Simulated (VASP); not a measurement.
# Ru (P6_3/mmc) in VASP: a series of runs

Runs on Ru. Level: r2SCAN. Tasks: single point.

Program: VASP 6.6.1. These are calculated values, not measurements. Logs are shortened: lines on timing, memory, paths and dates and some standing lists are left out, and cuts for length are marked.

## Step 1: The cell of the first run

The structure is hexagonal, space group P6_3/mmc (No. 194). The conventional cell has a = 2.758 Å, b = 2.758 Å, c = 4.341 Å, α = 90.00°, β = 90.00°, γ = 120.00°. Within 3.5 Å of Ru (site symmetry -6m2) lie 12 Ru at 2.69 to 2.76 Å.

## Step 2: Single point, r2SCAN (14.30 Å³/atom)

Contents of POSCAR:

```
Ru
1.0
    2.7582047209      0.0000000000      0.0000000000
   -1.3791023605      2.3886753571      0.0000000000
    0.0000000000      0.0000000000      4.3406307498
Ru
2
Direct
    0.3333333333      0.6666666667      0.2500000000
    0.6666666667      0.3333333333      0.7500000000
```

Contents of INCAR.step1:

```
SYSTEM = Ru
  PREC = Accurate
  ENCUT = 520
  ISMEAR = 0
  SIGMA = 0.1
  LREAL = .False.
  LASPH = .True.
  NELM = 100
  NBANDS = 21
  GGA = PE
  ALGO = Normal
  EDIFF = 1E-4
  LWAVE = .True.
  LCHARG = .False.
```

Contents of INCAR.step2:

```
SYSTEM = Ru
  PREC = Accurate
  ENCUT = 520
  EDIFF = 1E-6
  ISMEAR = 0
  SIGMA = 0.1
  LREAL = .False.
  LASPH = .True.
  NELM = 100
  ALGO = Normal
  ISIF = 2
  LWAVE = .False.
  LCHARG = .False.
  METAGGA = R2SCAN
  LMIXTAU = .True.
  NBANDS = 21
  ISTART = 1
```

Contents of KPOINTS:

```
regular mesh
0
Gamma
  18 18 10
  0 0 0
```

Potentials or basis: VASP PAW PBE potentials, release 64 (Ru_pv).

Command:

```console
> cat potpaw_PBE.64/Ru_pv/POTCAR > POTCAR
> cp INCAR.step1 INCAR
> mpirun -np 1 vasp_std > vasp.out
> cp INCAR.step2 INCAR
> mpirun -np 1 vasp_std > vasp.out
```

OUTCAR:

```text
SYSTEM = Ru
   PREC = Accurate
   ENCUT = 520
   EDIFF = 1E-6
   ISMEAR = 0
   LREAL = .False.
   LASPH = .True.
   NELM = 100
   ISIF = 2
   METAGGA = R2SCAN
   ISTART = 1

 ion  position               nearest neighbor table
   1  0.333  0.667  0.250-   2 2.69   2 2.69   2 2.69   2 2.69   2 2.69   2 2.69
   2  0.667  0.333  0.750-   1 2.69   1 2.69   1 2.69   1 2.69   1 2.69   1 2.69

  LATTYP: Found a hexagonal cell.
 ALAT       =     2.7582047209
 C/A-ratio  =     1.5737159453

  Lattice vectors:

 A1 = (   2.7582047209,   0.0000000000,   0.0000000000)
 A2 = (  -1.3791023605,   2.3886753571,   0.0000000000)
 A3 = (   0.0000000000,   0.0000000000,   4.3406307498)

Analysis of symmetry for initial positions (statically):
=====================================================================
 Subroutine PRICEL returns:
 Original cell was already a primitive cell.

 Routine SETGRP: Setting up the symmetry group for a
 hexagonal supercell.

 Subroutine GETGRP returns: Found 24 space group operations
 (whereof 12 operations were pure point group operations)
 out of a pool of 24 trial point group operations.

The static configuration has the point symmetry D_3d.
 The point group associated with its full space group is D_6h.

Analysis of symmetry for dynamics (positions and initial velocities):
=====================================================================
 Subroutine PRICEL returns:
 Original cell was already a primitive cell.

 Routine SETGRP: Setting up the symmetry group for a
 hexagonal supercell.

 Subroutine GETGRP returns: Found 24 space group operations
 (whereof 12 operations were pure point group operations)
 out of a pool of 24 trial point group operations.

The dynamic configuration has the point symmetry D_3d.
 The point group associated with its full space group is D_6h.

 Subroutine INISYM returns: Found 24 space group operations
 (whereof 12 operations are pure point group operations),
 and found     1 'primitive' translations

----------------------------------------------------------------------------------------

                                     Primitive cell

  volume of cell :      28.5981

  direct lattice vectors                    reciprocal lattice vectors
     2.758204721  0.000000000  0.000000000     0.362554669  0.209321036  0.000000000
    -1.379102360  2.388675357  0.000000000     0.000000000  0.418642072  0.000000000
     0.000000000  0.000000000  4.340630750     0.000000000  0.000000000  0.230381264

  length of vectors
     2.758204721  2.758204721  4.340630750     0.418642072  0.418642072  0.230381264

  position of ions in fractional coordinates (direct lattice)
     0.333333333  0.666666667  0.250000000
     0.666666667  0.333333333  0.750000000

  ion indices of the primitive-cell ions
   primitive index   ion index
                 1           1
                 2           2

----------------------------------------------------------------------------------------

 KPOINTS: regular mesh

Automatic generation of k-mesh.
 Grid dimensions read from file:
 generate k-points for:   18   18   10

 Generating k-lattice:

  Cartesian coordinates                     Fractional coordinates (reciprocal lattice)
     0.020141926  0.011628946  0.000000000     0.055555556  0.000000000  0.000000000
     0.000000000  0.023257893  0.000000000     0.000000000  0.055555556  0.000000000
     0.000000000  0.000000000  0.023038126     0.000000000  0.000000000  0.100000000

  Length of vectors
     0.023257893  0.023257893  0.023038126

  Shift w.r.t. Gamma in fractional coordinates (k-lattice)
     0.000000000  0.000000000  0.000000000

 Subroutine IBZKPT returns following result:
 ===========================================

 Found    222 irreducible k-points:

 Following reciprocal coordinates:
            Coordinates               Weight
  0.000000  0.000000  0.000000      1.000000
  0.055556  0.000000  0.000000      6.000000
  0.111111  0.000000  0.000000      6.000000
  0.166667  0.000000  0.000000      6.000000
  0.222222  0.000000  0.000000      6.000000
  0.277778  0.000000  0.000000      6.000000
[... 16 lines left out ...]
  0.333333  0.111111  0.000000     12.000000
  0.388889  0.111111  0.000000     12.000000
 [... further k-points ...]
   k-points           NKPTS =    222   k-points in BZ     NKDIM =    222   number of bands    NBANDS=     21
   number of dos      NEDOS =    301   number of ions     NIONS =      2
   total plane-waves  NPLWV =  18432
   dimension x,y,z NGX =    24 NGY =   24 NGZ =   32
   dimension x,y,z NGXF=    48 NGYF=   48 NGZF=   64
   ions per type =               2
   NGX,Y,Z   is equivalent  to a cutoff of  14.47, 14.47, 12.26 a.u.
   NGXF,Y,Z  is equivalent  to a cutoff of  28.93, 28.93, 24.51 a.u.
 SYSTEM =  Ru
   PREC   = accura    normal or accurate (medium, high low for compatibility)
   ISTART =      1    job   : 0-new  1-cont  2-samecut
   ICHARG =      0    charge: 1-file 2-atom 10-const
   ISPIN  =      1    spin polarized calculation?
   LNONCOLLINEAR =      F non collinear calculations
   LSORBIT =      F    spin-orbit coupling
   LASPH  =      T    aspherical Exc in radial PAW
   ENCUT  =  520.0 eV  38.22 Ry    6.18 a.u.   5.13  5.13  8.07*2*pi/ulx,y,z
   NELM   =    100;   NELMIN=  2; NELMDL=  0     # of ELM steps
   EDIFF  = 0.1E-05   stopping-criterion for ELM
   LREAL  =      F    real-space projection
[... 7 lines left out ...]
   TEBEG  =    0.0;   TEEND  =   0.0 temperature during run
   PSTRESS=    0.0 pullay stress
   NELECT =      28.0000    total number of electrons
   NUPDOWN=      -1.0000    fix difference up-down
   EMIN   =  10.00;   EMAX   =-10.00  energy-range for DOS
   EFERMI =   0.00;   METHOD = LEGACY
   ISMEAR =     0;   SIGMA  =   0.10  broadening in eV -4-tet -1-fermi 0-gaus
   EFERMI_NEDOS =   21; number of points for ismear=-14 and -15
   IALGO  =     38    algorithm
   IMIX   =      4    mixing-type and parameters
     AMIX     =   0.40;   BMIX     =  1.00
     AMIX_MAG =   1.60;   BMIX_MAG =  1.00
  volume/ion in A,a.u.               =      14.30        96.49
  Fermi-wavevector in a.u.,A,eV,Ry     =   1.625606  3.071950 35.954696  2.642596
  Thomas-Fermi vector in A             =   2.718702
   LORBIT       =      0    0 simple, 1 ext, 2 COOP (PROOUT), +10 PAW based schemes
   METAGGA = R2SCAN    functional components
   LHFCALC =     F    Hartree Fock is set to
   AEXX    =    0.0000 exact exchange contribution
   IVDW    =     0    specifies the selected vdW correction
   LEPSILON=     F    determine dielectric tensor
   LRPA    =     F    only Hartree local field effects (RPA)
 non-spin polarized calculation
 Gauss-broadening in eV      SIGMA  =   0.10
  energy-cutoff  :      520.00
  volume of cell :       28.60
 maximum number of plane-waves:       784
 NGX is ok and might be reduce to    24

 number of electron      28.0000013 magnetization

 Free energy of the ion-electron system (eV)
  ---------------------------------------------------
  ext. energy  EPLUGINS =         0.00000000
  ---------------------------------------------------
  free energy    TOTEN  =       -50.78193381 eV

  energy without entropy =      -50.77234431  energy(sigma->0) =      -50.77713906

 E-fermi :  11.7952     XC(G=0): -15.0405

 val. band max:       11.7910150715   @ k =   0.1667   0.1111   0.3000
 cond. band min:      11.7970723586   @ k =   0.2778   0.1667   0.0000
 fundamental gap:      0.0060572871
 Fermi energy:        11.7952162352

 k-point     1 :       0.0000    0.0000    0.0000
  band No.  band energies     occupation
      1     -33.0918      2.00000
      2     -32.2422      2.00000
      3     -32.2422      2.00000
      4     -32.0817      2.00000
      5     -32.0817      2.00000
      6     -32.0389      2.00000
[... 13 lines left out ...]
     20      20.1968      0.00000
     21      22.0631      0.00000

 k-point     2 :       0.0556    0.0000    0.0000
  band No.  band energies     occupation
      1     -33.0821      2.00000
      2     -32.2621      2.00000
      3     -32.2490      2.00000
      4     -32.1026      2.00000
      5     -32.0844      2.00000
      6     -32.0435      2.00000
[... 13 lines left out ...]
     20      20.1969      0.00000
     21      22.0467      0.00000

 k-point     3 :       0.1111    0.0000    0.0000
  band No.  band energies     occupation
      1     -33.0538      2.00000
      2     -32.3195      2.00000
      3     -32.2684      2.00000
      4     -32.1625      2.00000
      5     -32.0924      2.00000
      6     -32.0573      2.00000
[... 13 lines left out ...]
     20      20.1968      0.00000
     21      21.9966      0.00000

 k-point     4 :       0.1667    0.0000    0.0000
  band No.  band energies     occupation
      1     -33.0085      2.00000
      2     -32.4076      2.00000
      3     -32.2974      2.00000
      4     -32.2526      2.00000
      5     -32.1053      2.00000
      6     -32.0803      2.00000
[... 13 lines left out ...]
     20      20.1968      0.00000
     21      21.9155      0.00000

 k-point     5 :       0.2222    0.0000    0.0000
  band No.  band energies     occupation
      1     -32.9490      2.00000
      2     -32.5158      2.00000
      3     -32.3606      2.00000
      4     -32.3318      2.00000
      5     -32.1220      2.00000
      6     -32.1124      2.00000
[... 13 lines left out ...]
     20      20.1968      0.00000
     21      21.8189      0.00000
[... 382 lines left out ...]
     20      20.3546      0.00000
     21      21.8107      0.00000

 k-point    22 :       0.2778    0.1111    0.0000
  band No.  band energies     occupation
      1     -32.7829      2.00000
      2     -32.7273      2.00000
      3     -32.6042      2.00000
      4     -32.4108      2.00000
      5     -32.2142      2.00000
      6     -32.2036      2.00000
[... 13 lines left out ...]
     20      21.6910      0.00000
     21      21.7645      0.00000

 k-point    23 :       0.3333    0.1111    0.0000
  band No.  band energies     occupation
      1     -32.8102      2.00000
      2     -32.7113      2.00000
      3     -32.6594      2.00000
      4     -32.4538      2.00000
      5     -32.2646      2.00000
      6     -32.2223      2.00000
[... 13 lines left out ...]
     20      20.7063      0.00000
     21      22.6823      0.00000

 k-point    24 :       0.3889    0.1111    0.0000
  band No.  band energies     occupation
      1     -32.8641      2.00000
      2     -32.6953      2.00000
      3     -32.6533      2.00000
      4     -32.4813      2.00000
      5     -32.3087      2.00000
      6     -32.2345      2.00000
[... 13 lines left out ...]
     20      20.1969      0.00000
     21      23.0590      0.00000

 [... further k-points ...]

------------------------ aborting loop because EDIFF is reached ----------------------------------------

  FORCE on cell =-STRESS in cart. coord.  units (eV):
  Direction    XX          YY          ZZ          XY          YZ          ZX
  --------------------------------------------------------------------------------------
  -------------------------------------------------------------------------------------
  Total       -2.8547401     -2.8547401     -2.8289336      0.0000000      0.0000000      0.0000000
  in kB     -159.9339616   -159.9339615   -158.4881748      0.0000000      0.0000000      0.0000000
  external PRESSURE =    -159.4520326 kB  Pullay stress =       0.0000000 kB

 VOLUME and BASIS-vectors are now :
 -----------------------------------------------------------------------------
  energy-cutoff  :      520.00
  volume of cell :       28.60
      direct lattice vectors                 reciprocal lattice vectors
     2.758204721  0.000000000  0.000000000     0.362554669  0.209321036  0.000000000
    -1.379102360  2.388675357  0.000000000     0.000000000  0.418642072  0.000000000
     0.000000000  0.000000000  4.340630750     0.000000000  0.000000000  0.230381264

 POSITION                                       TOTAL-FORCE (eV/Angst)
 -----------------------------------------------------------------------------------
     -0.00000      1.59245      1.08516         0.000000      0.000000      0.000000
      1.37910      0.79623      3.25547        -0.000000      0.000000      0.000000
 -----------------------------------------------------------------------------------
    total drift:                               -0.000000      0.000000     -0.000000

  FREE ENERGIE OF THE ION-ELECTRON SYSTEM (eV)
  ---------------------------------------------------
  free  energy   TOTEN  =       -50.7819338144 eV

  energy  without entropy=      -50.7723443128  energy(sigma->0) =      -50.77713906
```

It took 18 min on 1 thread of AMD EPYC 7R13, shared host; peak memory 0.2 GiB.

Results:

```yaml
Free_energy: -50.7819 eV
Pressure: -15.9 GPa
Band_gap_on_the_k_mesh: zero (bands 14 and 15 overlap by 3.02 eV)
```

Stress tensor (GPa, compression positive):
```
-15.99   0.00   0.00
  0.00 -15.99   0.00
  0.00   0.00 -15.85
```

Caveat: the cell stands under tension; the PAW data sets were made with another functional, which shifts forces and pressure a little.

## Step 3: Single point, r2SCAN

This run uses another cell than the first one, of 13.49 Å³/atom.

Contents of POSCAR:

```
Ru
1.0
    2.7023482466      0.0000000000      0.0000000000
   -1.3511741233      2.3403022314      0.0000000000
    0.0000000000      0.0000000000      4.2659655348
Ru
2
Direct
    0.3333333333      0.6666666667      0.2500000000
    0.6666666667      0.3333333333      0.7500000000
```

Contents of INCAR.step1:

```
PREC = Accurate
ENCUT = 620
ISMEAR = 0
SIGMA = 0.1
LREAL = False
LASPH = True
NELM = 120
NBANDS = 23
GGA = PE
ALGO = Normal
EDIFF = 1E-5
LWAVE = True
LCHARG = False
GGA_COMPAT = False
```

Contents of INCAR.step2:

```
PREC = Accurate
ENCUT = 620
EDIFF = 1E-6
ISMEAR = 0
SIGMA = 0.1
LREAL = False
LASPH = True
NELM = 120
ALGO = Normal
ISIF = 2
LWAVE = False
LCHARG = False
METAGGA = R2SCAN
LMIXTAU = True
NBANDS = 23
ISTART = 1
GGA_COMPAT = False
```

Contents of KPOINTS:

```
Automatic mesh
0
Gamma
  15 15 8
```

Potentials or basis: VASP PAW PBE potentials, release 64 (Ru_sv).

Command:

```console
> cat potpaw_PBE.64/Ru_sv/POTCAR > POTCAR
> cp INCAR.step1 INCAR
> mpirun -np 1 vasp_std > vasp.out
> cp INCAR.step2 INCAR
> mpirun -np 1 vasp_std > vasp.out
```

It took 3.8 min on 1 thread of Intel Xeon Platinum 8259CL at 2.50GHz (Skylake/Cascade Lake), shared host; peak memory 0.22 GiB.

Results (log left out):

- Free energy: -50.9511 eV
- Pressure: 0.1 GPa
- Band gap on the k mesh: zero (bands 16 and 17 overlap by 3.23 eV)

Stress tensor (GPa, compression positive):
```
0.16 0.00 0.00
0.00 0.16 0.00
0.00 0.00 0.04
```

Levels at points of the mesh, in eV from the Fermi level:
```tsv
k point	band 14	band 15	band 16	band 17	band 18	band 19
(0.00, 0.00, 0.00)	-2.01	-2.01	-1.49	-1.49	1.25	1.25
(0.00, 0.00, 0.50)	-2.91	-2.83	-2.83	0.58	0.58	0.58
```

Caveat: the PAW data sets were made with another functional, which shifts forces and pressure a little.

The gap in the log of VASP goes by the Fermi energy; the results here count the filled bands.